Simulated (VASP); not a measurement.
# Li27TeF26 (a cell with a defect): relaxation of the atoms with PBE

The system is Li27TeF26 (a cell with a defect).

```
Li Te F
1.0
     0.00000    6.04200    6.04200
     6.04200    0.00000    6.04200
     6.04200    6.04200    0.00000
Li Te F
27 1 26
Direct
  0.00000 0.00000 0.00000
  0.00000 0.00000 0.33333
  0.00000 0.00000 0.66667
  0.00000 0.33333 0.00000
  0.00000 0.33333 0.33333
  0.00000 0.33333 0.66667
  0.00000 0.66667 0.00000
  0.00000 0.66667 0.33333
  0.00000 0.66667 0.66667
  0.33333 0.00000 0.00000
  0.33333 0.00000 0.33333
  0.33333 0.00000 0.66667
  0.33333 0.33333 0.00000
  0.33333 0.33333 0.33333
  0.33333 0.33333 0.66667
  0.33333 0.66667 0.00000
  0.33333 0.66667 0.33333
  0.33333 0.66667 0.66667
  0.66667 0.00000 0.00000
  0.66667 0.00000 0.33333
  0.66667 0.00000 0.66667
  0.66667 0.33333 0.00000
  0.66667 0.33333 0.33333
  0.66667 0.33333 0.66667
  0.66667 0.66667 0.00000
  0.66667 0.66667 0.33333
  0.66667 0.66667 0.66667
  0.16667 0.16667 0.16667
  0.16667 0.16667 0.50000
  0.16667 0.16667 0.83333
  0.16667 0.50000 0.16667
  0.16667 0.50000 0.50000
  0.16667 0.50000 0.83333
  0.16667 0.83333 0.16667
  0.16667 0.83333 0.50000
  0.16667 0.83333 0.83333
  0.50000 0.16667 0.16667
  0.50000 0.16667 0.50000
  0.50000 0.16667 0.83333
  0.50000 0.50000 0.16667
  0.50000 0.50000 0.50000
  0.50000 0.50000 0.83333
  0.50000 0.83333 0.16667
  0.50000 0.83333 0.50000
  0.50000 0.83333 0.83333
  0.83333 0.16667 0.16667
  0.83333 0.16667 0.50000
  0.83333 0.16667 0.83333
  0.83333 0.50000 0.16667
  0.83333 0.50000 0.50000
  0.83333 0.50000 0.83333
  0.83333 0.83333 0.16667
  0.83333 0.83333 0.50000
  0.83333 0.83333 0.83333
```

| Property | Result |
| --- | --- |
| Program | VASP 6.6.1 |
| Task | relaxation of the atoms |
| Functional | PBE |
| Potentials or basis | VASP PAW PBE potentials, release 64 (Li_sv, Te, F) |
| Cutoff | 520 eV |
| k mesh | 3 × 3 × 3 |
| Occupations | fermi-dirac, width 0.01 eV |
| Spin | no spin polarisation |
| Dipole correction | no |
| Charge | -1 |
| Further INCAR settings | LREAL = Auto; ALGO = Normal; EDIFF = 1e-06; IBRION = 2; EDIFFG = -0.03; NSW = 60; NELECT = 270.0 |

| Quantity | Value |
| --- | --- |
| Energy gained by relaxing | 100.7 meV/atom |
| Ionic steps | 8 |
| Largest force after relaxing | 0.029 eV/Å |

Forces on the atoms (eV/Å):
```
Li   0.013  0.013  0.013
Li   0.000  0.000  0.029
Li  -0.013 -0.013  0.013
Li   0.000  0.029  0.000
Li  -0.029  0.000  0.000
Li   0.011 -0.011  0.000
Li  -0.013  0.013 -0.013
Li   0.011  0.000 -0.011
Li   0.000 -0.011 -0.011
Li   0.029  0.000  0.000
Li   0.000 -0.029  0.000
Li  -0.011  0.011  0.000
Li   0.000  0.000 -0.029
Li  -0.013 -0.013 -0.013
Li   0.013  0.013 -0.013
Li  -0.011  0.000  0.011
Li   0.013 -0.013  0.013
Li   0.000  0.011  0.011
Li   0.013 -0.013 -0.013
Li   0.000  0.011 -0.011
Li  -0.011  0.000 -0.011
Li   0.000 -0.011  0.011
Li  -0.013  0.013  0.013
Li   0.011  0.000  0.011
Li  -0.011 -0.011  0.000
Li   0.011  0.011  0.000
Li   0.000  0.000  0.000
Te   0.000  0.000  0.000
F   -0.010 -0.010  0.000
F    0.010  0.010  0.000
F   -0.010  0.000 -0.010
F    0.009 -0.009 -0.009
F    0.000  0.010 -0.010
F    0.010  0.000  0.010
F    0.000 -0.010  0.010
F   -0.009  0.009  0.009
F    0.000 -0.010 -0.010
F   -0.009  0.009 -0.009
F    0.010  0.000 -0.010
F   -0.009 -0.009  0.009
F    0.009  0.009  0.009
F    0.000  0.000  0.010
F    0.010 -0.010  0.000
F    0.000  0.010  0.000
F   -0.010  0.000  0.000
F    0.000  0.010  0.010
F   -0.010  0.000  0.010
F    0.009 -0.009  0.009
F   -0.010  0.010  0.000
F    0.010  0.000  0.000
F    0.000 -0.010  0.000
F    0.009  0.009 -0.009
F    0.000  0.000 -0.010
F   -0.009 -0.009 -0.009
```

Step by step:
```csv
step,energy change (eV),largest force (eV/Å),pressure (GPa)
1,0.0000,4.3764,16.58
2,-4.4778,1.0356,13.84
3,-4.9745,1.0979,13.64
4,-4.9908,0.9771,13.59
5,-5.4322,0.0534,13.54
6,-5.4330,0.0757,13.55
7,-5.4364,0.0311,13.54
8,-5.4382,0.0292,13.52
```

Final structure:
```
Li Te F
1.0
     0.00000    6.04200    6.04200
     6.04200    0.00000    6.04200
     6.04200    6.04200    0.00000
Li Te F
27 1 26
Direct
  0.00197 0.00197 0.00197
  0.97405 0.97405 0.35928
  0.00197 0.00197 0.66076
  0.97405 0.35928 0.97405
  0.97405 0.35928 0.35928
  0.00304 0.33029 0.66667
  0.00197 0.66076 0.00197
  0.00304 0.66667 0.33029
  0.00304 0.66667 0.66667
  0.35928 0.97405 0.97405
  0.35928 0.97405 0.35928
  0.33029 0.00304 0.66667
  0.35928 0.35928 0.97405
  0.33136 0.33136 0.33136
  0.33136 0.33136 0.67257
  0.33029 0.66667 0.00304
  0.33136 0.67257 0.33136
  0.33029 0.66667 0.66667
  0.66076 0.00197 0.00197
  0.66667 0.00304 0.33029
  0.66667 0.00304 0.66667
  0.66667 0.33029 0.00304
  0.67257 0.33136 0.33136
  0.66667 0.33029 0.66667
  0.66667 0.66667 0.00304
  0.66667 0.66667 0.33029
  0.66667 0.66667 0.66667
  0.16667 0.16667 0.16667
  0.16667 0.16667 0.51941
  0.16667 0.16667 0.81392
  0.16667 0.51941 0.16667
  0.16424 0.50081 0.50081
  0.16667 0.51941 0.81392
  0.16667 0.81392 0.16667
  0.16667 0.81392 0.51941
  0.16909 0.83253 0.83253
  0.51941 0.16667 0.16667
  0.50081 0.16424 0.50081
  0.51941 0.16667 0.81392
  0.50081 0.50081 0.16424
  0.50081 0.50081 0.50081
  0.50618 0.50618 0.82716
  0.51941 0.81392 0.16667
  0.50618 0.82716 0.50618
  0.50618 0.82716 0.82716
  0.81392 0.16667 0.16667
  0.81392 0.16667 0.51941
  0.83253 0.16909 0.83253
  0.81392 0.51941 0.16667
  0.82716 0.50618 0.50618
  0.82716 0.50618 0.82716
  0.83253 0.83253 0.16909
  0.82716 0.82716 0.50618
  0.83253 0.83253 0.83253
```

Levels at points of the mesh, in eV from the Fermi level:
| k point | band 131 | band 132 | band 133 | band 134 | band 135 | band 136 | band 137 | band 138 | band 139 | band 140 |
| --- | --- | --- | --- | --- | --- | --- | --- | --- | --- | --- |
| (0.00, 0.00, 0.00) | -5.01 | -5.01 | -0.22 | -0.22 | -0.22 | 4.15 | 5.31 | 5.31 | 5.31 | 5.58 |

It took 17 min on 1 × NVIDIA H100 80GB with 1 thread of AMD EPYC 7R13 Processor (Zen 3), with other jobs on the host, peak memory 1.6 GiB.

Caveat: the cell carries a net charge on a neutralising background, which shifts energy and pressure; the cell is charged against a uniform background, so pressure and absolute levels hang on convention; the cutoff is under 1.25 times the usual one of these potentials, so pressure, stress and relaxed cells hold a basis-set (Pulay) error; spin-orbit coupling is left out, which moves the levels of the heavy elements.
